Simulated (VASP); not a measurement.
# B17N15 (a cell with a defect) in VASP: settings compared

Aim: see how the results for B17N15 (a cell with a defect) move with the level of theory and the settings. Levels: r2SCAN, HSE06, PBE, LDA. Tasks: single point.

All numbers are computed with VASP 6.6.1; they aren't measurements. Logs are shortened: lines on timing, memory, paths and dates and some standing lists are left out, and cuts for length are marked.

## Step 1: The cell of the first run

The cell holds a defect, 32 atoms: a = 6.277 Å, b = 6.277 Å, c = 6.277 Å, α = 109.47°, β = 109.47°, γ = 109.47°.

## Step 2: Single point, r2SCAN, collinear spin

File POSCAR:

```
B17N15
1.0
   -3.6241103844      3.6241103844     -3.6241103844
    3.6241103844      3.6241103844      3.6241103844
    3.6241103844     -3.6241103844     -3.6241103844
B N
17 15
Direct
   -0.0001409464     -0.0007352080      0.0004908355
   -0.0017927766      0.2458382576      0.7489169370
   -0.0020263744      0.4997105245      0.4987496256
    0.0026629026      0.7505773785      0.2519615001
    0.2494633815     -0.0026484416      0.7455361504
    0.2376621018      0.2555160499      0.4986959721
    0.2477813529      0.4959390297      0.2486080462
    0.2513983797      0.7477893820      0.0005160926
    0.5076929547     -0.0143805423      0.4988402832
    0.4985621192      0.2465290239      0.2296626202
    0.4981406610      0.4975411148     -0.0029894824
    0.4979336289      0.7460593635      0.7489121489
    0.7480182208     -0.0043003416      0.2486110072
    0.7496271843      0.2460389410     -0.0029766208
    0.7677229561      0.5155250423      0.7678424338
    0.7518291704      0.7458688818      0.4987656276
    0.4881848921      0.2360795438      0.4987379351
   -0.0058143353     -0.0044883818      0.2458443368
   -0.0013682548      0.2465254587     -0.0012541959
    0.0010059693      0.4981042408      0.7498203552
   -0.0004464802      0.7474422911      0.4987453915
    0.2471913171     -0.0049061438     -0.0045757804
    0.2471131288      0.2483917079      0.7515910072
    0.2433528272      0.5019188737      0.4987346099
    0.2476479129      0.7421541924      0.2458996538
    0.5005088998     -0.0050153092      0.7516379154
    0.4991541291      0.4978226844      0.2476923766
    0.4986315364      0.7465247473     -0.0012478390
    0.7540387051     -0.0087425484      0.4987666910
    0.7498935246      0.2470513889      0.2477345136
    0.7505169740      0.4983995373      0.0020713961
    0.7501814020      0.7488048218      0.7497724301
```

File INCAR.step1:

```
PREC = Accurate ; ENCUT = 580
ISMEAR = -1 ; SIGMA = 0.01
LREAL = Auto ; LASPH = T
NELM = 200 ; ISPIN = 2
MAGMOM = 0.01 0 0 0.01 0.01 0.03 0 0.01 0.03 0.12 0.01 0 0 0.01 0.12 0 0.36 0.04 0.02 0.03 0.01 0.05 0.04 0 0.04 0.04 0.03 0.02 0 0.03 0.05 0.03 ; NUPDOWN = 2.0
NBANDS = 89 ; GGA = PE
ALGO = Normal ; EDIFF = 1E-5
LWAVE = T ; LCHARG = F
GGA_COMPAT = F
```

File INCAR.step2:

```
PREC = Accurate ; ENCUT = 580
EDIFF = 1E-6 ; ISMEAR = -1
SIGMA = 0.01 ; LREAL = Auto
LASPH = T ; NELM = 200
ALGO = Normal ; ISIF = 2
LWAVE = F ; LCHARG = F
ISPIN = 2 ; MAGMOM = 0.01 0 0 0.01 0.01 0.03 0 0.01 0.03 0.12 0.01 0 0 0.01 0.12 0 0.36 0.04 0.02 0.03 0.01 0.05 0.04 0 0.04 0.04 0.03 0.02 0 0.03 0.05 0.03
LORBIT = 11 ; NUPDOWN = 2.0
METAGGA = R2SCAN ; LMIXTAU = T
NBANDS = 89 ; ISTART = 1
GGA_COMPAT = F
```

File KPOINTS:

```
Automatic mesh
0
Gamma
  1 1 1
  0.25 0.25 0.25
```

Potentials or basis: VASP PAW PBE potentials, release 64 (B, N).

Launch:

```console
$ cat potpaw_PBE.64/B/POTCAR potpaw_PBE.64/N/POTCAR > POTCAR
$ cp INCAR.step1 INCAR
$ mpirun -np 1 vasp_std > vasp.out
$ cp INCAR.step2 INCAR
$ mpirun -np 1 vasp_std > vasp.out
```

OUTCAR:

```text
PREC = Accurate
   ENCUT = 580
   EDIFF = 1E-6
   ISMEAR = -1
   LREAL = Auto
   LASPH = T
   NELM = 200
   ISIF = 2
   ISPIN = 2
   LORBIT = 11
   NUPDOWN = 2.0
   METAGGA = R2SCAN
   ISTART = 1

 ion  position               nearest neighbor table
   1  1.000  0.999  0.000-  19 1.56  18 1.56  32 1.57  22 1.57
   2  0.998  0.246  0.749-  23 1.55  19 1.57  29 1.57  20 1.58
   3  0.998  0.500  0.499-  24 1.54  21 1.55  30 1.57  20 1.57
   4  0.003  0.751  0.252-  21 1.56  18 1.57  25 1.57  31 1.58
   5  0.249  0.997  0.746-  21 1.56  26 1.57  23 1.57  22 1.58
   6  0.238  0.256  0.499-  24 1.54  18 1.58  23 1.58  17 1.62
[... 24 lines left out ...]
  31  0.751  0.498  0.002-  15 1.55  14 1.57  11 1.57   4 1.58
  32  0.750  0.749  0.750-  15 1.54   1 1.57  16 1.57  12 1.58

  LATTYP: Found a body centered cubic cell.
 ALAT       =     7.2482207688

  Lattice vectors:

 A1 = (  -3.6241103844,   3.6241103844,  -3.6241103844)
 A2 = (   3.6241103844,   3.6241103844,   3.6241103844)
 A3 = (   3.6241103844,  -3.6241103844,  -3.6241103844)

Analysis of symmetry for initial positions (statically):
=====================================================================
 Subroutine PRICEL returns:
 Original cell was already a primitive cell.

 Routine SETGRP: Setting up the symmetry group for a
 body centered cubic supercell.

 Subroutine GETGRP returns: Found  1 space group operations
 (whereof  1 operations were pure point group operations)
 out of a pool of 48 trial point group operations.

The static configuration has the point symmetry C_1 .

Analysis of symmetry for dynamics (positions and initial velocities):
=====================================================================
 Subroutine PRICEL returns:
 Original cell was already a primitive cell.

 Routine SETGRP: Setting up the symmetry group for a
 body centered cubic supercell.

 Subroutine GETGRP returns: Found  1 space group operations
 (whereof  1 operations were pure point group operations)
 out of a pool of 48 trial point group operations.

The dynamic configuration has the point symmetry C_1 .

Analysis of structural, dynamic, and magnetic symmetry:
=====================================================================
 Subroutine PRICEL returns:
 Original cell was already a primitive cell.

[... 179 lines left out ...]
   NGX = 25   NGY = 25   NGZ = 25

 number of electron     125.9999994 magnetization       2.0000000

 Free energy of the ion-electron system (eV)
  ---------------------------------------------------
  ext. energy  EPLUGINS =         0.00000000
  ---------------------------------------------------
  free energy    TOTEN  =      -296.19683651 eV

  energy without entropy =     -296.19683651  energy(sigma->0) =     -296.19683651

 E-fermi :   8.2570     XC(G=0): -13.5751

 val. band max:        8.0063898000   @ k =   0.2500   0.2500   0.2500
 cond. band min:       9.2476012531   @ k =   0.2500   0.2500   0.2500
 fundamental gap:      1.2412114531
 Fermi energy:         8.0100009547

 spin component 1

 k-point     1 :       0.2500    0.2500    0.2500
  band No.  band energies     occupation
      1     -12.7963      1.00000
      2     -12.7768      1.00000
      3     -12.7333      1.00000
      4     -12.1287      1.00000
      5      -9.6296      1.00000
      6      -9.6064      1.00000
[... 67 lines left out ...]
     74      15.4862      0.00000
     75      15.5746      0.00000
 Fermi energy:         8.2569766280

 spin component 2

 k-point     1 :       0.2500    0.2500    0.2500
  band No.  band energies     occupation
      1     -12.7281      1.00000
      2     -12.7238      1.00000
      3     -12.6936      1.00000
      4     -12.0351      1.00000
      5      -9.5580      1.00000
      6      -9.5531      1.00000
[... 67 lines left out ...]
     74      15.6318      0.00000
     75      15.8453      0.00000
 [bands above 75 left out]

------------------------ aborting loop because EDIFF is reached ----------------------------------------

  FORCE on cell =-STRESS in cart. coord.  units (eV):
  Direction    XX          YY          ZZ          XY          YZ          ZX
  --------------------------------------------------------------------------------------
  -------------------------------------------------------------------------------------
  Total        8.6480332      4.1992005      8.7104771     -0.0022627      0.0005516      3.4942148
  in kB       72.7718957     35.3356395     73.2973512     -0.0190406      0.0046415     29.4032905
  external PRESSURE =      60.4682955 kB  Pullay stress =       0.0000000 kB

 VOLUME and BASIS-vectors are now :
 -----------------------------------------------------------------------------
  energy-cutoff  :      580.00
  volume of cell :      190.40
      direct lattice vectors                 reciprocal lattice vectors
    -3.624110384  3.624110384 -3.624110384     0.000000000  0.137964893 -0.137964893
     3.624110384  3.624110384  3.624110384     0.137964893  0.137964893  0.000000000
     3.624110384 -3.624110384 -3.624110384     0.137964893  0.000000000 -0.137964893

 POSITION                                       TOTAL-FORCE (eV/Angst)
 -----------------------------------------------------------------------------------
     -0.00037      7.24327     -0.00393         0.007182     -0.012145      0.017728
     -0.01251      1.79440     -5.44083        -0.020176      0.001180     -0.039886
      0.00176      3.62025     -3.61328        -0.007889      0.036075     -0.006393
      3.62366      1.81669      1.79739        -0.000099     -0.027778     -0.001641
      5.41233      1.81669      0.00852        -0.001029     -0.027052      0.001642
      1.87203     -0.02000     -1.74262        -0.050252      0.081604     -0.047164
[... 24 lines left out ...]
     -0.90619      4.51870     -0.92121        -0.025078      0.030210      0.024536
      2.71227      2.71523     -2.72225        -0.021306     -0.009061     -0.025017
 -----------------------------------------------------------------------------------
    total drift:                                0.001181     -0.000257      0.003786

  FREE ENERGIE OF THE ION-ELECTRON SYSTEM (eV)
  ---------------------------------------------------
  free  energy   TOTEN  =      -296.1968365145 eV

  energy  without entropy=     -296.1968365144  energy(sigma->0) =     -296.19683651

 total charge

# of ion       s       p       d       tot
------------------------------------------
    1        0.677   1.338   0.000   2.015
    2        0.676   1.339   0.000   2.015
    3        0.680   1.358   0.000   2.038
    4        0.674   1.327   0.000   2.001
    5        0.674   1.327   0.000   2.001
    6        0.702   1.411   0.000   2.112
[... 24 lines left out ...]
   31        1.225   2.780   0.000   4.004
   32        1.224   2.785   0.000   4.009
--------------------------------------------------
tot         30.094  64.915   0.000  95.008

 magnetization (x)

# of ion       s       p       d       tot
------------------------------------------
    1        0.000   0.009   0.000   0.010
    2        0.000   0.005   0.000   0.005
    3       -0.000   0.000   0.000   0.000
    4        0.001   0.010   0.000   0.012
    5        0.001   0.010   0.000   0.012
    6        0.004   0.041   0.000   0.045
[... 24 lines left out ...]
   31        0.003   0.045   0.000   0.048
   32        0.002   0.031   0.000   0.033
--------------------------------------------------
tot          0.119   1.477   0.000   1.596
```

OSZICAR.step1:

```text
N       E                     dE             d eps       ncg     rms          rms(c)
DAV:   1     0.559182967914E+03    0.55918E+03   -0.71020E+04   356   0.151E+03
DAV:   2    -0.247171438566E+03   -0.80635E+03   -0.77682E+03   454   0.346E+02
DAV:   3    -0.283648223584E+03   -0.36477E+02   -0.36188E+02   456   0.738E+01
DAV:   4    -0.284067666741E+03   -0.41944E+00   -0.41825E+00   440   0.805E+00
DAV:   5    -0.284073834191E+03   -0.61674E-02   -0.61626E-02   424   0.893E-01    0.263E+01
DAV:   6    -0.270711091139E+03    0.13363E+02   -0.37228E+01   416   0.192E+01    0.127E+01
DAV:   7    -0.269378264989E+03    0.13328E+01   -0.26471E+00   408   0.606E+00    0.742E+00
DAV:   8    -0.269192093784E+03    0.18617E+00   -0.61588E-01   384   0.285E+00    0.142E+00
DAV:   9    -0.269155379796E+03    0.36714E-01   -0.57742E-02   408   0.103E+00    0.664E-01
DAV:  10    -0.269148955572E+03    0.64242E-02   -0.90603E-03   408   0.353E-01    0.286E-01
DAV:  11    -0.269149345850E+03   -0.39028E-03   -0.16742E-03   392   0.143E-01    0.992E-02
DAV:  12    -0.269149506525E+03   -0.16068E-03   -0.36138E-04   416   0.723E-02    0.423E-02
DAV:  13    -0.269149526560E+03   -0.20034E-04   -0.51160E-05   400   0.295E-02    0.217E-02
DAV:  14    -0.269149532660E+03   -0.61001E-05   -0.47119E-06   216   0.923E-03
   1 F= -.26914953E+03 E0= -.26914953E+03  d E =-.806894E-11  mag=     2.0000
```

It took 7.7 min on 1 thread of Intel Xeon 8259CL, shared host; peak memory 0.5 GiB.

What came out:

```yaml
Free_energy: -296.1968 eV
Pressure: 6.0 GPa
Largest_force: 0.200 eV/Å
Net_moment: 2.00 μB per cell
Site_moments: B +0.01, +0.00, +0.04, +0.21, +0.56 (each value once); N +0.04, +0.03, +0.01, +0.05, +0.00 (each value once) μB
Valence_electrons_inside_the_program's_atomic_spheres: B 2.02, 2.04, 2.00, 2.11, 2.05, 2.26 (each value once); N 4.01, 4.02, 4.03, 4.00, 4.04 (each value once)
```

Forces on the atoms (eV/Å):
```
B    0.007 -0.012  0.018
B   -0.020  0.001 -0.040
B   -0.008  0.036 -0.006
B    0.000 -0.028 -0.002
B   -0.001 -0.027  0.002
B   -0.050  0.082 -0.047
B    0.019  0.002  0.042
B   -0.021 -0.007 -0.008
B    0.046  0.088  0.050
B   -0.094  0.070  0.094
B    0.018 -0.012  0.013
B    0.043  0.002  0.021
B   -0.044 -0.001 -0.019
B   -0.012 -0.009 -0.023
B    0.096  0.071 -0.092
B    0.008  0.038  0.010
B   -0.001 -0.200 -0.002
N    0.017 -0.011  0.015
N    0.002 -0.013 -0.001
N    0.024 -0.011  0.023
N    0.001  0.002  0.000
N    0.027  0.029 -0.026
N    0.021 -0.013  0.011
N    0.021 -0.024  0.019
N   -0.017 -0.012 -0.014
N   -0.014 -0.011 -0.019
N   -0.022 -0.011 -0.022
N    0.001 -0.012 -0.001
N   -0.020 -0.024 -0.021
N    0.021 -0.006  0.025
N   -0.025  0.030  0.025
N   -0.021 -0.009 -0.025
```

Stress tensor (GPa, compression positive):
```
7.28 0.00 2.94
0.00 3.53 0.00
2.94 0.00 7.33
```

Caveat: the k points lie up to 1.23 Å⁻¹ apart, too coarse for converged energies, forces and pressures; the PAW data sets were made with another functional, which shifts forces and pressure a little; the total moment is fixed, so each spin has its own Fermi level and the state may be an excited one.

(Continued in part 2 of 2.)
